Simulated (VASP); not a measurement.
# Ti9Si in VASP: a series of runs

Ti9Si is run at these levels: PBE; tasks: single point.

All numbers are computed with VASP 6.6.1; they aren't measurements. Logs are shortened: lines on timing, memory, paths and dates and some standing lists are left out, and cuts for length are marked.

**1. The cell of the first run**

The cell holds a slab with vacuum, 10 atoms: a = 4.579 Å, b = 5.384 Å, c = 20.801 Å, α = 90.00°, β = 90.00°, γ = 115.17°.

**2. Single point, PBE**

The input, INCAR:

```
PREC     = Accurate       # precision mode
ENCUT    = 520            # plane-wave cutoff, eV
EDIFF    = 1E-6           # SCF threshold, eV
ISMEAR   = 0              # smearing method
SIGMA    = 0.1            # smearing width, eV
LREAL    = F              # projectors in reciprocal space
LASPH    = T              # aspherical terms in the spheres
NELM     = 60             # most SCF steps
ALGO     = Normal         # electronic algorithm
ISIF     = 2              # what is computed and relaxed
LWAVE    = F              # write WAVECAR
LCHARG   = F              # write CHGCAR
LDIPOL   = T            
IDIPOL   = 3            
DIPOL    = 0.5 0.5 0.340
GGA      = PE             # functional
NBANDS   = 67             # bands
```

The input, KPOINTS:

```
Automatic mesh
0
Gamma
  7 6 1
```

The input, POSCAR:

```
Ti9Si
1.0
    4.5793473381      0.0000000000      0.0000000000
   -2.2896736690      4.8731803173      0.0000000000
    0.0000000000      0.0000000000     20.8008028311
Ti Si
9 1
Direct
    0.5259511637      0.0519023274      0.1923002700
    0.8311413964      0.6622827928      0.2107665519
    0.1363316291      0.2726632583      0.2292328340
    0.3570925601      0.7141851202      0.3030979621
    0.6640847992      0.3281368264      0.3193552711
    0.9697449144      0.9393324533      0.3378269322
    0.1905287611      0.3816414126      0.4115069858
    0.5011079414      0.0025593214      0.4254608482
    0.8026484359      0.6055378280      0.4471367238
    0.8026484359      1.1055378280      0.5203915999
```

Potentials or basis: VASP PAW PBE potentials, release 64 (Ti_sv, Si).

Started as:

```console
> cat potpaw_PBE.64/Ti_sv/POTCAR potpaw_PBE.64/Si/POTCAR > POTCAR
> mpirun -np 1 vasp_std > vasp.out
```

OUTCAR:

```text
PREC = Accurate
   ENCUT = 520
   EDIFF = 1E-6
   ISMEAR = 0
   LREAL = F
   LASPH = T
   NELM = 60
   ISIF = 2
   GGA = PE

 ion  position               nearest neighbor table
   1  0.526  0.052  0.192-   3 2.64   3 2.64   4 2.83
   2  0.831  0.662  0.211-   5 2.78
   3  0.136  0.273  0.229-   1 2.64   1 2.64   4 2.64   6 2.78
   4  0.357  0.714  0.303-   6 2.64   6 2.64   3 2.64   7 2.78   1 2.83   8 2.91
   5  0.664  0.328  0.319-   8 2.72   2 2.78
   6  0.970  0.939  0.338-   4 2.64   4 2.64   7 2.64   3 2.78   9 2.80
   7  0.191  0.382  0.412-   9 2.64   9 2.64   6 2.64   4 2.78  10 2.87
   8  0.501  0.003  0.425-  10 2.34   5 2.72   4 2.91
   9  0.803  0.606  0.447-   7 2.64   7 2.64   6 2.80
  10  0.803  0.106  0.520-   8 2.34   7 2.87

  LATTYP: Found a base centered orthorhombic cell.
 ALAT       =     4.5793473381
 B/A-ratio  =     2.1283296319
 C/A-ratio  =     4.5423072974

  Lattice vectors:

 A1 = (   2.2896736690,  -4.8731803173,   0.0000000000)
 A2 = (   2.2896736691,   4.8731803173,   0.0000000000)
 A3 = (   0.0000000000,   0.0000000000,  20.8008028311)

Analysis of symmetry for initial positions (statically):
=====================================================================
 Subroutine PRICEL returns:
 Original cell was already a primitive cell.

 Routine SETGRP: Setting up the symmetry group for a
 base centered orthorhombic supercell.

 Subroutine GETGRP returns: Found  1 space group operations
 (whereof  1 operations were pure point group operations)
 out of a pool of  8 trial point group operations.

The static configuration has the point symmetry C_1 .

Analysis of symmetry for dynamics (positions and initial velocities):
=====================================================================
 Subroutine PRICEL returns:
 Original cell was already a primitive cell.

 Routine SETGRP: Setting up the symmetry group for a
 base centered orthorhombic supercell.

 Subroutine GETGRP returns: Found  1 space group operations
 (whereof  1 operations were pure point group operations)
 out of a pool of  8 trial point group operations.

The dynamic configuration has the point symmetry C_1 .

 Subroutine INISYM returns: Found  1 space group operations
 (whereof  1 operations are pure point group operations),
 and found     1 'primitive' translations

----------------------------------------------------------------------------------------

                                     Primitive cell

  volume of cell :     464.1904

  direct lattice vectors                    reciprocal lattice vectors
     4.579347338  0.000000000  0.000000000     0.218371730  0.102602401  0.000000000
    -2.289673669  4.873180317  0.000000000     0.000000000  0.205204802  0.000000000
     0.000000000  0.000000000 20.800802831     0.000000000  0.000000000  0.048075067

  length of vectors
     4.579347338  5.384281931 20.800802831     0.241274667  0.205204802  0.048075067

  position of ions in fractional coordinates (direct lattice)
     0.525951164  0.051902327  0.192300270
     0.831141396  0.662282793  0.210766552
     0.136331629  0.272663258  0.229232834
     0.357092560  0.714185120  0.303097962
     0.664084799  0.328136826  0.319355271
     0.969744914  0.939332453  0.337826932
     0.190528761  0.381641413  0.411506986
     0.501107941  0.002559321  0.425460848
     0.802648436  0.605537828  0.447136724
     0.802648436  0.105537828  0.520391600

  ion indices of the primitive-cell ions
   primitive index   ion index
                 1           1
                 2           2
                 3           3
                 4           4
                 5           5
                 6           6
                 7           7
                 8           8
                 9           9
                10          10

----------------------------------------------------------------------------------------

 KPOINTS: Automatic mesh

Automatic generation of k-mesh.
 Grid dimensions read from file:
 generate k-points for:    7    6    1

 Generating k-lattice:

  Cartesian coordinates                     Fractional coordinates (reciprocal lattice)
     0.031195961  0.014657486  0.000000000     0.142857143  0.000000000  0.000000000
     0.000000000  0.034200800  0.000000000     0.000000000  0.166666667  0.000000000
     0.000000000  0.000000000  0.048075067     0.000000000  0.000000000  1.000000000

  Length of vectors
     0.034467810  0.034200800  0.048075067

  Shift w.r.t. Gamma in fractional coordinates (k-lattice)
     0.000000000  0.000000000  0.000000000

 -----------------------------------------------------------------------------
|                                                                             |
|           W    W    AA    RRRRR   N    N  II  N    N   GGGG   !!!           |
|           W    W   A  A   R    R  NN   N  II  NN   N  G    G  !!!           |
|           W    W  A    A  R    R  N N  N  II  N N  N  G       !!!           |
|           W WW W  AAAAAA  RRRRR   N  N N  II  N  N N  G  GGG   !            |
|           WW  WW  A    A  R   R   N   NN  II  N   NN  G    G                |
|           W    W  A    A  R    R  N    N  II  N    N   GGGG   !!!           |
|                                                                             |
|     Your reciprocal lattice and k-lattice belong to different lattice       |
|     classes:                                                                |
|                                                                             |
|        The reciprocal lattice is base centered orthorhombic,                |
|        whereas your k-lattice is simple monoclinic.                         |
|                                                                             |
|     Results are often still useful ...                                      |
|                                                                             |
 -----------------------------------------------------------------------------

 WARNING: IBZKPT: internal override: KBLOWUP is changed to .FALSE.
      ... skipping the blow-up phase ...

 Subroutine IBZKPT returns following result:
 ===========================================

 Found     22 irreducible k-points:

 Following reciprocal coordinates:
            Coordinates               Weight
  0.000000  0.000000  0.000000      1.000000
  0.142857  0.000000  0.000000      2.000000
  0.285714  0.000000  0.000000      2.000000
  0.428571  0.000000  0.000000      2.000000
  0.000000  0.166667  0.000000      2.000000
  0.142857  0.166667  0.000000      2.000000
[... 14 lines left out ...]
  0.285714  0.500000  0.000000      2.000000
  0.428571  0.500000  0.000000      2.000000
   k-points           NKPTS =     22   k-points in BZ     NKDIM =     22   number of bands    NBANDS=     67
   number of dos      NEDOS =    301   number of ions     NIONS =     10
   total plane-waves  NPLWV = 230400
   dimension x,y,z NGX =    36 NGY =   40 NGZ =  160
   dimension x,y,z NGXF=    72 NGYF=   80 NGZF=  320
   ions per type =               9   1
   NGX,Y,Z   is equivalent  to a cutoff of  13.07, 12.35, 12.79 a.u.
   NGXF,Y,Z  is equivalent  to a cutoff of  26.14, 24.70, 25.58 a.u.
 SYSTEM =  unknown system
   PREC   = accura    normal or accurate (medium, high low for compatibility)
   ISTART =      0    job   : 0-new  1-cont  2-samecut
   ICHARG =      2    charge: 1-file 2-atom 10-const
   ISPIN  =      1    spin polarized calculation?
   LNONCOLLINEAR =      F non collinear calculations
   LSORBIT =      F    spin-orbit coupling
   LASPH  =      T    aspherical Exc in radial PAW
   ENCUT  =  520.0 eV  38.22 Ry    6.18 a.u.   8.51 10.01 38.68*2*pi/ulx,y,z
   NELM   =     60;   NELMIN=  2; NELMDL= -5     # of ELM steps
   EDIFF  = 0.1E-05   stopping-criterion for ELM
   LREAL  =      F    real-space projection
   EDIFFG = 0.1E-04   stopping-criterion for IOM
   NSW    =      0    number of steps for IOM
   IBRION =     -1    ionic relax: 0-MD 1-quasi-New 2-CG
   NFREE  =      0    steps in history (QN), initial steepest desc. (CG)
   ISIF   =      2    stress and relaxation
   ISYM   =      2    0-nonsym 1-usesym 2-fastsym
   POTIM  = 0.5000    time-step for ionic-motion
   TEBEG  =    0.0;   TEEND  =   0.0 temperature during run
   PSTRESS=    0.0 pullay stress
   NELECT =     112.0000    total number of electrons
   NUPDOWN=      -1.0000    fix difference up-down
   EMIN   =  10.00;   EMAX   =-10.00  energy-range for DOS
   EFERMI =   0.00;   METHOD = LEGACY
   ISMEAR =     0;   SIGMA  =   0.10  broadening in eV -4-tet -1-fermi 0-gaus
   EFERMI_NEDOS =   21; number of points for ismear=-14 and -15
   IALGO  =     38    algorithm
   IMIX   =      4    mixing-type and parameters
     AMIX     =   0.40;   BMIX     =  1.00
     AMIX_MAG =   1.60;   BMIX_MAG =  1.00
  volume/ion in A,a.u.               =      46.42       313.25
  Fermi-wavevector in a.u.,A,eV,Ry     =   1.019175  1.925962 14.132613  1.038718
  Thomas-Fermi vector in A             =   2.152674
   LORBIT       =      0    0 simple, 1 ext, 2 COOP (PROOUT), +10 PAW based schemes
   GGA     = PE    functional components
   LHFCALC =     F    Hartree Fock is set to
   AEXX    =    0.0000 exact exchange contribution
   IVDW    =     0    specifies the selected vdW correction
   LEPSILON=     F    determine dielectric tensor
   LRPA    =     F    only Hartree local field effects (RPA)
 non-spin polarized calculation
 Gauss-broadening in eV      SIGMA  =   0.10
  energy-cutoff  :      520.00
  volume of cell :      464.19
 maximum number of plane-waves:     12546
 NGX is ok and might be reduce to    36

 dipolmoment           0.000000      0.000000     -0.075169 electrons x Angstroem

 number of electron     112.0000006 magnetization

 dipolmoment           0.000000      0.000000      0.116632 electrons x Angstroem

 Free energy of the ion-electron system (eV)
  ---------------------------------------------------
  ext. energy  EPLUGINS =         0.00000000
  ---------------------------------------------------
  free energy    TOTEN  =       -70.26982917 eV

  energy without entropy =      -70.18903429  energy(sigma->0) =      -70.22943173

 E-fermi :   0.3679     XC(G=0):  -5.2458

 val. band max:        0.3525094513   @ k =   0.1429   0.0000   0.0000
 cond. band min:       0.3702173000   @ k =   0.2857   0.1667   0.0000
 fundamental gap:      0.0177078487
 Fermi energy:         0.3679157559

 k-point     1 :       0.0000    0.0000    0.0000
  band No.  band energies     occupation
      1     -56.6072      2.00000
      2     -56.5324      2.00000
      3     -56.5038      2.00000
      4     -56.3590      2.00000
      5     -56.2429      2.00000
      6     -56.2065      2.00000
[... 59 lines left out ...]
     66       1.4634      0.00000
     67       1.6083      0.00000
[... 1468 lines left out ...]
     66       1.2960      0.00000
     67       1.4580      0.00000

------------------------ aborting loop because EDIFF is reached ----------------------------------------

 vacuum level on the upper side and lower side of the slab       (xc-potential included)         0.453        -0.469

  FORCE on cell =-STRESS in cart. coord.  units (eV):
  Direction    XX          YY          ZZ          XY          YZ          ZX
  --------------------------------------------------------------------------------------
  -------------------------------------------------------------------------------------
  Total       -4.5726884     -7.5018661      0.3715525      1.2199844      1.5658453      2.1802254
  in kB      -15.7828719    -25.8930808      1.2824329      4.2108397      5.4045965      7.5251612
  external PRESSURE =     -13.4645066 kB  Pullay stress =       0.0000000 kB

 VOLUME and BASIS-vectors are now :
 -----------------------------------------------------------------------------
  energy-cutoff  :      520.00
  volume of cell :      464.19
      direct lattice vectors                 reciprocal lattice vectors
     4.579347338  0.000000000  0.000000000     0.218371730  0.102602401  0.000000000
    -2.289673669  4.873180317  0.000000000     0.000000000  0.205204802  0.000000000
     0.000000000  0.000000000 20.800802831     0.000000000  0.000000000  0.048075067

 POSITION                                       TOTAL-FORCE (eV/Angst)
 -----------------------------------------------------------------------------------
      2.28967      0.25293      4.00000        -0.008874      0.060798      0.052831
      2.28967      3.22742      4.38411        -0.013993     -0.276551      0.472671
     -0.00000      1.32874      4.76823        -0.029674      0.072103     -0.193859
      0.00000      3.48035      6.30468         0.093706      0.150936     -0.363795
      2.28975      1.59907      6.64285         0.047052      0.167897     -0.229537
      2.29003      4.57754      7.02707        -0.028118     -0.198466     -0.245977
     -0.00134      1.85981      8.55968        -0.347093     -0.215662      0.549266
      2.28889      0.01247      8.84993        -0.693853     -0.443755     -0.762356
      2.28912      2.95090      9.30080        -0.135934      0.065562      0.716122
      3.43396      0.51430     10.82456         1.116781      0.617138      0.004635
 -----------------------------------------------------------------------------------
    total drift:                                0.000182      0.000211      0.001098

  FREE ENERGIE OF THE ION-ELECTRON SYSTEM (eV)
  ---------------------------------------------------
  free  energy   TOTEN  =       -70.2698291723 eV

  energy  without entropy=      -70.1890342922  energy(sigma->0) =      -70.22943173

 vacuum level on the upper side and lower side of the slab         5.292         4.346
```

Run time: 33 min. Hardware: 1 thread of Intel Xeon 6975P-C (Granite Rapids), shared host; peak memory 0.78 GiB.

What came out:

* Free energy: -70.2698 eV
* Largest force: 1.276 eV/Å
* Band gap on the k mesh: zero (bands 56 and 57 overlap by 0.13 eV)

Forces on the atoms (eV/Å):
```
Ti  -0.009  0.061  0.053
Ti  -0.014 -0.277  0.473
Ti  -0.030  0.072 -0.194
Ti   0.094  0.151 -0.364
Ti   0.047  0.168 -0.230
Ti  -0.028 -0.198 -0.246
Ti  -0.347 -0.216  0.549
Ti  -0.694 -0.444 -0.762
Ti  -0.136  0.066  0.716
Si   1.117  0.617  0.005
```

(Continued in part 2 of 2.)
